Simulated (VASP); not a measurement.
Runs of VASP 6.6.1 on AcS2. The structure is that of space group Fm-3m (No. 225), or close to it. The cells are those of the table. 

| level | cell | k mesh | gap on the mesh (eV) | pressure (GPa) |
| --- | --- | --- | --- | --- |
| r2SCAN | a = 4.983 Å, angles 60.0°, 3 atoms | 8 × 8 × 8 | none | 0.2 |
| PBE | a = 4.983 Å, angles 60.0°, 3 atoms | 6 × 6 × 6 | none | -0.1 |
| PBE | a = 5.267 Å, angles 60.0°, 3 atoms | 6 × 6 × 6 | none | (a) |
| r2SCAN | a = 4.990 Å, angles 60.0°, 3 atoms | 8 × 8 × 8 | none | -0.1 |

Alike in all rows: task single point; potentials or basis VASP PAW PBE potentials, release 64 (Ac, S); no spin polarisation; cutoff (eV) 520; smearing gaussian 0.05 eV.

Q: Estimate the missing entries.

A: (a) -6.4.

Caveats: spin-orbit coupling is left out, which moves the levels of the heavy elements; an odd number of electrons without spin polarisation forces a metal; a magnetic or distorted state may lie lower; the PAW data sets were made with another functional, which shifts forces and pressure a little (at least some runs); the cell stands under tension (at least some runs).

A k mesh can miss the band edges, and the runs leave out spin-orbit coupling on Ac.

A gap of «none» marks levels without a gap at the run's occupations.

Wall-clock times with 3 atoms in the input: PBE single point (2 runs), 18 to 32 s each; r2SCAN single point (2 runs), 1.7 to 1.8 min each. They ran on one MPI rank of Intel Xeon 6975P-C (Granite Rapids). Launch command: `mpirun -np 1 vasp_std > vasp.out`. This isn't a like-for-like benchmark. The hosts were shared with other jobs, which can slow a run.
